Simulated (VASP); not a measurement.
Wanted: the native input for a VASP 6.6.1 run.

| Property | Result |
| --- | --- |
| Task | single point |
| Functional | PBEsol |
| Potentials or basis | VASP PAW PBE potentials, release 64 (W_sv) |
| Cutoff | 520 eV |
| k mesh | 20 × 20 × 20 |
| Occupations | gaussian, width 0.15 eV |
| Spin | no spin polarisation |
| Dipole correction | no |
| Further INCAR settings | ALGO = Normal; EDIFF = 1e-06; NBANDS = 13 |

The structure of W lies in POSCAR:

```
W
1.0
    0.0000000000      2.0604500000      2.0604500000
    2.0604500000      0.0000000000      2.0604500000
    2.0604500000      2.0604500000      0.0000000000
W
1
Direct
    0.0000000000      0.0000000000      0.0000000000
```

This isn't the form of W at room conditions, which is bcc.

This cell differs from its parent crystal: strain +0.015 along x and y, +0.015 along z.

These files were run (other wordings do the same):

INCAR

```
SYSTEM = W
PREC     = Accurate       ! precision mode
ENCUT    = 520            ! plane-wave cutoff, eV
EDIFF    = 1E-6           ! SCF threshold, eV
ISMEAR   = 0              ! smearing method
SIGMA    = 0.15           ! smearing width, eV
LREAL    = .False.        ! projectors in reciprocal space
LASPH    = .True.         ! aspherical terms in the spheres
NELM     = 80             ! most SCF steps
ALGO     = Normal         ! electronic algorithm
ISIF     = 2              ! what is computed and relaxed
LWAVE    = .False.        ! write WAVECAR
LCHARG   = .True.         ! write CHGCAR
GGA      = PS             ! functional
LELF     = .True.         ! ELF
LVHAR    = .True.       
NBANDS   = 13             ! bands
```

KPOINTS

```
regular mesh
0
Gamma
  20 20 20
  0 0 0
```

Potentials or basis: VASP PAW PBE potentials, release 64 (W_sv).

Launch:

```sh
$ cat potpaw_PBE.64/W_sv/POTCAR > POTCAR
$ mpirun -np 1 vasp_std > vasp.out
```

It gave:

```json
{
 "Pressure": "-22.3 GPa",
 "Band gap on the k mesh": "zero (bands 7 and 8 overlap by 3.23 eV)"
}
```

Caveat: the cell differs from its parent crystal (strain +0.015 along x and y, +0.015 along z); the cell stands under tension; the PAW data sets were made with another functional, which shifts forces and pressure a little; spin-orbit coupling is left out, which moves the levels of the heavy elements.

It took 35 s on 1 thread of Intel(R) Xeon(R) Platinum 8259CL CPU @ 2.50GHz (Skylake/Cascade Lake) (shared host), peak memory 0.18 GiB.
